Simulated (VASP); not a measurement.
# Rb5Mg (P-43m) in VASP: single point with PBE

Aim: the single point of Rb5Mg with PBE.

Everything below comes from runs of VASP 6.6.1. Logs are shortened: lines on timing, memory, paths and dates and some standing lists are left out, and cuts for length are marked.

### Step 1. The cell of the first run

The structure is cubic, space group P-43m (No. 215). Conventional cell: a = 6.178 Å, b = 6.178 Å, c = 6.178 Å, α = 90.00°, β = 90.00°, γ = 90.00°. Rb (site symmetry 3m) has 1 Mg at 2.45 Å and 1 Rb at 2.90 Å within 3.2 Å. Rb (site symmetry -43m) has 4 Rb at 2.90 Å within 3.8 Å. Mg (site symmetry -43m) has 4 Rb at 2.45 Å within 3.2 Å.

The cell was generated, and may not be a known phase.

### Step 2. Single point, PBE

Input file INCAR:

```
PREC     = Accurate       # precision mode
ENCUT    = 520            # plane-wave cutoff, eV
EDIFF    = 1E-7           # SCF threshold, eV
ISMEAR   = 0              # smearing method
SIGMA    = 0.1            # smearing width, eV
LREAL    = False          # projectors in reciprocal space
LASPH    = True           # aspherical terms in the spheres
NELM     = 60             # most SCF steps
ALGO     = Normal         # electronic algorithm
ISIF     = 2              # what is computed and relaxed
LWAVE    = False          # write WAVECAR
LCHARG   = True           # write CHGCAR
GGA      = PE             # functional
LELF     = True           # ELF
LVHAR    = True         
NBANDS   = 32             # bands
```

Input file KPOINTS:

```
Automatic mesh
0
Gamma
  4 4 4
```

Input file POSCAR:

```
Rb5Mg
1.0
    6.1777752100      0.0000000000      0.0000000000
    0.0000000000      6.1777752100      0.0000000000
    0.0000000000      0.0000000000      6.1777752100
Rb Mg
5 1
Direct
    0.7712089900      0.7712089900      0.7712089900
    0.2287910100      0.2287910100      0.7712089900
    0.2287910100      0.7712089900      0.2287910100
    0.7712089900      0.2287910100      0.2287910100
    0.5000000000      0.5000000000      0.5000000000
    0.0000000000      0.0000000000      0.0000000000
```

Potentials or basis: VASP PAW PBE potentials, release 64 (Rb_sv, Mg).

Run with:

```bash
$ cat potpaw_PBE.64/Rb_sv/POTCAR potpaw_PBE.64/Mg/POTCAR > POTCAR
$ mpirun -np 1 vasp_std > vasp.out
```

OUTCAR:

```text
PREC = Accurate
   ENCUT = 520
   EDIFF = 1E-7
   ISMEAR = 0
   LREAL = False
   LASPH = True
   NELM = 60
   ISIF = 2
   GGA = PE

 ion  position               nearest neighbor table
   1  0.771  0.771  0.771-   6 2.45   5 2.90   4 4.00   2 4.00   3 4.00   3 4.38   4 4.38   2 4.38
                             4 4.38   2 4.38   3 4.38   4 4.74   3 4.74   2 4.74   5 5.09   5 5.09
   2  0.229  0.229  0.771-   6 2.45   5 2.90   4 4.00   1 4.00   3 4.00   4 4.38   1 4.38   3 4.38
                             1 4.38   3 4.38   4 4.38   4 4.74   3 4.74   1 4.74   5 5.09   5 5.09
   3  0.229  0.771  0.229-   6 2.45   5 2.90   4 4.00   1 4.00   2 4.00   4 4.38   1 4.38   2 4.38
                             1 4.38   2 4.38   4 4.38   2 4.74   4 4.74   1 4.74   5 5.09   5 5.09
   4  0.771  0.229  0.229-   6 2.45   5 2.90   3 4.00   1 4.00   2 4.00   3 4.38   1 4.38   2 4.38
                             1 4.38   2 4.38   3 4.38   2 4.74   1 4.74   3 4.74   5 5.09   5 5.09
   5  0.500  0.500  0.500-   1 2.90   2 2.90   3 2.90   4 2.90   3 5.09   4 5.09   2 5.09   3 5.09
                             2 5.09   4 5.09   1 5.09   2 5.09   1 5.09   3 5.09   1 5.09   4 5.09
   6  0.000  0.000  0.000-   1 2.45   2 2.45   3 2.45   4 2.45

  LATTYP: Found a simple cubic cell.
 ALAT       =     6.1777752100

  Lattice vectors:

 A1 = (   6.1777752100,   0.0000000000,   0.0000000000)
 A2 = (   0.0000000000,   6.1777752100,   0.0000000000)
 A3 = (   0.0000000000,   0.0000000000,   6.1777752100)

Analysis of symmetry for initial positions (statically):
=====================================================================
 Subroutine PRICEL returns:
 Original cell was already a primitive cell.

 Routine SETGRP: Setting up the symmetry group for a
 simple cubic supercell.

 Subroutine GETGRP returns: Found 24 space group operations
 (whereof 24 operations were pure point group operations)
 out of a pool of 48 trial point group operations.

The static configuration has the point symmetry T_d .

Analysis of symmetry for dynamics (positions and initial velocities):
=====================================================================
 Subroutine PRICEL returns:
 Original cell was already a primitive cell.

 Routine SETGRP: Setting up the symmetry group for a
 simple cubic supercell.

 Subroutine GETGRP returns: Found 24 space group operations
 (whereof 24 operations were pure point group operations)
 out of a pool of 48 trial point group operations.

The dynamic configuration has the point symmetry T_d .

 Subroutine INISYM returns: Found 24 space group operations
 (whereof 24 operations are pure point group operations),
 and found     1 'primitive' translations

[... 94 lines left out ...]
   ISYM   =      2    0-nonsym 1-usesym 2-fastsym
   POTIM  = 0.5000    time-step for ionic-motion
   TEBEG  =    0.0;   TEEND  =   0.0 temperature during run
   PSTRESS=    0.0 pullay stress
   NELECT =      47.0000    total number of electrons
   NUPDOWN=      -1.0000    fix difference up-down
   EMIN   =  10.00;   EMAX   =-10.00  energy-range for DOS
   EFERMI =   0.00;   METHOD = LEGACY
   ISMEAR =     0;   SIGMA  =   0.10  broadening in eV -4-tet -1-fermi 0-gaus
   EFERMI_NEDOS =   21; number of points for ismear=-14 and -15
   IALGO  =     38    algorithm
   IMIX   =      4    mixing-type and parameters
     AMIX     =   0.40;   BMIX     =  1.00
     AMIX_MAG =   1.60;   BMIX_MAG =  1.00
  volume/ion in A,a.u.               =      39.30       265.18
  Fermi-wavevector in a.u.,A,eV,Ry     =   0.956332  1.807205 12.443492  0.914571
  Thomas-Fermi vector in A             =   2.085251
   LORBIT       =      0    0 simple, 1 ext, 2 COOP (PROOUT), +10 PAW based schemes
   GGA     = PE    functional components
   LHFCALC =     F    Hartree Fock is set to
   AEXX    =    0.0000 exact exchange contribution
   IVDW    =     0    specifies the selected vdW correction
   LEPSILON=     F    determine dielectric tensor
   LRPA    =     F    only Hartree local field effects (RPA)
 non-spin polarized calculation
 Gauss-broadening in eV      SIGMA  =   0.10
  energy-cutoff  :      520.00
  volume of cell :      235.77
 maximum number of plane-waves:      6382
 NGX is ok and might be reduce to    48

 number of electron      46.9999997 magnetization

 Free energy of the ion-electron system (eV)
  ---------------------------------------------------
  ext. energy  EPLUGINS =         0.00000000
  ---------------------------------------------------
  free energy    TOTEN  =         5.03500693 eV

  energy without entropy =        5.06695504  energy(sigma->0) =        5.05098098

 E-fermi :   2.2129     XC(G=0):  -7.6803

 val. band max:        2.2004571076   @ k =   0.5000   0.0000   0.0000
 cond. band min:       2.2940986967   @ k =   0.5000   0.2500   0.2500
 fundamental gap:      0.0936415891
 Fermi energy:         2.2128585736

 k-point     1 :       0.0000    0.0000    0.0000
  band No.  band energies     occupation
      1     -27.7419      2.00000
      2     -26.7250      2.00000
      3     -26.7250      2.00000
      4     -26.7250      2.00000
      5     -26.6695      2.00000
      6     -12.6050      2.00000
[... 339 lines left out ...]
     31       4.6297      0.00000
     32       4.6297      0.00000

------------------------ aborting loop because EDIFF is reached ----------------------------------------

  FORCE on cell =-STRESS in cart. coord.  units (eV):
  Direction    XX          YY          ZZ          XY          YZ          ZX
  --------------------------------------------------------------------------------------
  -------------------------------------------------------------------------------------
  Total       20.9994223     20.9994223     20.9994223     -0.0000000     -0.0000000      0.0000000
  in kB      142.6992283    142.6992283    142.6992283     -0.0000000     -0.0000000      0.0000000
  external PRESSURE =     142.6992283 kB  Pullay stress =       0.0000000 kB

 VOLUME and BASIS-vectors are now :
 -----------------------------------------------------------------------------
  energy-cutoff  :      520.00
  volume of cell :      235.77
      direct lattice vectors                 reciprocal lattice vectors
     6.177775210  0.000000000  0.000000000     0.161870571  0.000000000  0.000000000
     0.000000000  6.177775210  0.000000000     0.000000000  0.161870571  0.000000000
     0.000000000  0.000000000  6.177775210     0.000000000  0.000000000  0.161870571

 POSITION                                       TOTAL-FORCE (eV/Angst)
 -----------------------------------------------------------------------------------
      4.76436      4.76436      4.76436        -1.458217     -1.458217     -1.458217
      1.41342      1.41342      4.76436         1.458217      1.458217     -1.458217
      1.41342      4.76436      1.41342         1.458217     -1.458217      1.458217
      4.76436      1.41342      1.41342        -1.458217      1.458217      1.458217
      3.08889      3.08889      3.08889         0.000000      0.000000      0.000000
      0.00000      0.00000      0.00000         0.000000     -0.000000      0.000000
 -----------------------------------------------------------------------------------
    total drift:                                0.000000     -0.000000      0.000000

  FREE ENERGIE OF THE ION-ELECTRON SYSTEM (eV)
  ---------------------------------------------------
  free  energy   TOTEN  =         5.0350069260 eV

  energy  without entropy=        5.0669550396  energy(sigma->0) =        5.05098098
```

OSZICAR:

```text
N       E                     dE             d eps       ncg     rms          rms(c)
DAV:   1     0.331027879546E+03    0.33103E+03   -0.19991E+04   640   0.122E+03
DAV:   2     0.282288787649E+02   -0.30280E+03   -0.29459E+03   848   0.265E+02
DAV:   3     0.610994171236E+01   -0.22119E+02   -0.21743E+02   872   0.694E+01
DAV:   4     0.466937256220E+01   -0.14406E+01   -0.14329E+01  1040   0.129E+01
DAV:   5     0.464195244596E+01   -0.27420E-01   -0.27407E-01   856   0.170E+00    0.135E+01
DAV:   6     0.500553587239E+01    0.36358E+00   -0.59906E-01   744   0.352E+00    0.772E+00
DAV:   7     0.503549902480E+01    0.29963E-01   -0.33524E-01   856   0.220E+00    0.198E+00
DAV:   8     0.503479871129E+01   -0.70031E-03   -0.57029E-02   848   0.103E+00    0.312E-01
DAV:   9     0.503503005153E+01    0.23134E-03   -0.69652E-03   848   0.396E-01    0.131E-01
DAV:  10     0.503498786861E+01   -0.42183E-04   -0.10611E-03   936   0.169E-01    0.372E-02
DAV:  11     0.503500867042E+01    0.20802E-04   -0.62756E-05   864   0.386E-02    0.204E-02
DAV:  12     0.503500754206E+01   -0.11284E-05   -0.25123E-05  1080   0.227E-02    0.471E-03
DAV:  13     0.503500686174E+01   -0.68033E-06   -0.24344E-06   904   0.740E-03    0.234E-03
DAV:  14     0.503500692601E+01    0.64272E-07   -0.63665E-07   920   0.388E-03
   1 F= 0.50350069E+01 E0= 0.50509810E+01  d E =-.319481E-01
```

It took 2.1 min on 1 thread of Intel Xeon 8481C, shared host; peak memory 0.34 GiB.

Results:

```yaml
Free_energy: 5.0350 eV
Pressure: 14.3 GPa
Largest_force: 2.526 eV/Å
Band_gap_on_the_k_mesh: zero (an odd number of electrons rules out a gap without spin polarisation)
```

Forces on the atoms (eV/Å):
```
Rb  -1.458 -1.458 -1.458
Rb   1.458  1.458 -1.458
Rb   1.458 -1.458  1.458
Rb  -1.458  1.458  1.458
Rb   0.000  0.000  0.000
Mg   0.000  0.000  0.000
```

Levels at points of the mesh, in eV from the Fermi level:
```tsv
k point	band 21	band 22	band 23	band 24	band 25	band 26	band 27	band 28
(0.00, 0.00, 0.00)	-3.00	-0.33	-0.33	-0.33	0.28	0.53	0.53	1.97
(0.50, 0.00, 0.00)	-1.93	-1.33	-0.01	-0.01	0.25	0.72	0.96	1.77
(0.50, 0.50, 0.00)	-1.64	-0.35	-0.35	-0.18	0.52	1.31	1.46	1.46
(0.50, 0.50, 0.50)	-1.35	-0.13	-0.13	-0.13	0.72	0.72	0.72	1.47
```

Caveat: the cell stands under pressure; forces of over 1 eV/Å act on the atoms, so gaps and moduli don't describe the material at rest.

The gap in the log of VASP goes by the Fermi energy; the results here count the filled bands.